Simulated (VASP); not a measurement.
A run of VASP 6.6.1 is set up as follows.

The input POSCAR:

```
Sn
1.0
    0.0000000000      3.2552280872      3.2552280872
    3.2552280872      0.0000000000      3.2552280872
    3.2552280872      3.2552280872      0.0000000000
Sn
2
Direct
    0.0000000000      0.0000000000      0.0000000000
    0.2500000000      0.2500000000      0.2500000000
```

INCAR.step1

```
SYSTEM = Sn
  ALGO = Normal
  EDIFF = 1E-5
  ENCUT = 520
  GGA = PE
  ISIF = 2
  ISMEAR = -1
  LASPH = .TRUE.
  LCHARG = .FALSE.
  LREAL = .FALSE.
  LWAVE = .TRUE.
  NBANDS = 21
  NELM = 80
  PREC = Accurate
  SIGMA = 0.02
```

File INCAR.step2:

```
SYSTEM = Sn
  ALGO = Normal
  EDIFF = 1E-7
  ENCUT = 520
  GGA = PE
  HFSCREEN = 0.2079
  ISIF = 2
  ISMEAR = -1
  ISTART = 1
  LASPH = .TRUE.
  LCHARG = .FALSE.
  LHFCALC = .TRUE.
  LREAL = .FALSE.
  LWAVE = .FALSE.
  NBANDS = 21
  NELM = 80
  PREC = Accurate
  PRECFOCK = Normal
  SIGMA = 0.02
```

The input KPOINTS:

```
k-points
0
G
  4 4 4
  0 0 0
```

Potentials or basis: VASP PAW PBE potentials, release 64 (Sn_d).

Command:

```bash
$ cat potpaw_PBE.64/Sn_d/POTCAR > POTCAR
$ cp INCAR.step1 INCAR
$ mpirun -np 1 vasp_std > vasp.out
$ cp INCAR.step2 INCAR
$ mpirun -np 1 vasp_std > vasp.out
```

**Question.** Predict the pressure.

**Answer.** 1.5 GPa.

**Question.** What does it give for the band gap on the k mesh?

**Answer.** Zero (filled and empty bands touch).

Caveat: the k points lie up to 0.42 Å⁻¹ apart; the cell differs from its parent crystal (strain -0.9%); the PAW data sets were made with another functional, which shifts forces and pressure a little; spin-orbit coupling is left out, which moves the levels of the heavy elements.

Cost: the HSE06 single point behind this (2 atoms in its input) needed 37 min of wall time on one MPI rank of Intel Xeon Platinum 8259CL (Skylake/Cascade Lake). The host was shared with other jobs.
